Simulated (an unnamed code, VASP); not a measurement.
## Sr in VASP and in the unnamed code

```
Sr
1.0
    10.33976    0.00000    0.00000
    -5.16988    8.95449    0.00000
     0.00000    0.00000    4.99251
Sr
1
Direct
  0.00000 0.00000 0.00000
```

Alike in both runs: task single point; functional PBE; dispersion D3(BJ); k mesh 6 × 6 × 8; occupations gaussian, width 0.03 eV; no spin polarisation.

|  | VASP | unnamed code |
| --- | --- | --- |
| version | VASP 6.6.1 | unnamed code |
| potentials or method | VASP PAW PBE potentials, release 64 (Sr_sv) | scalar-relativistic, plane waves, PAW |
| plane-wave cutoff (eV) | 520 | 420 |
| valence electrons in the cell | 10 | 10 |

```csv
,VASP,unnamed code,unnamed code less VASP
gap on the k mesh at the Fermi level (eV),0.58,0.57,-0.006
least direct gap on the mesh (eV),0.61,0.60,-0.006
pressure (GPa),-0.1,-0.1,0.00
"traceless stress, the component that is largest in VASP (GPa)",-0.13,-0.14,-0.001
```

Time and hardware:

- unnamed code: 4.5 s of wall time on 1 thread (processor not recorded), started by `dft run input.yaml --threads 1 --pin off --max-ram 1228MiB --backend cpu --events-out ev --progress --plain --runs-dir out`.

Each run was timed once on a shared host, so it is rough. A run may also have computed things that aren't shown. The unnamed code was a development build.
